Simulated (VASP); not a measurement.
## GaN: single point with PBE+D4

The system is GaN, a slab with vacuum.

```
Ga N
1.0
     3.20216    0.00000    0.00000
    -1.60108    2.77315    0.00000
     0.00000    0.00000   18.20000
Ga N
1 1
Direct
  0.33333 0.66667 0.40127
  0.66667 0.33333 0.40049
```

```yaml
Program: VASP 6.6.1
Task: single point
Functional: PBE
Dispersion: D4
Potentials_or_basis: VASP PAW PBE potentials, release 64 (Ga_d, N)
Cutoff: 520 eV
k_mesh: 12 × 12 × 1
Occupations: gaussian, width 0.04 eV
Spin: no spin polarisation
```

The largest force is 0.050 eV/Å and the band gap on the k mesh is 2.21 eV (least direct gap 2.50 eV). The dispersion energy per atom is -0.159 eV.

Forces on the atoms (eV/Å):
```
Ga   0.000  0.000 -0.050
N    0.000  0.000  0.050
```

Levels at points of the mesh, in eV from the valence-band top:
```csv
k point,band 5,band 6,band 7,band 8,band 9,band 10,band 11,band 12,band 13,band 14
"(0.00, 0.00, 0.00)",-13.10,-12.44,-2.60,-0.29,-0.29,2.21,4.79,5.11,5.84,6.35
"(0.50, 0.00, 0.00)",-13.04,-11.26,-6.10,-2.09,-0.34,4.77,5.29,8.29,9.26,9.52
```

Wall time 79 s on 1 thread of Intel Xeon 8481C (shared host), peak memory 0.28 GiB.
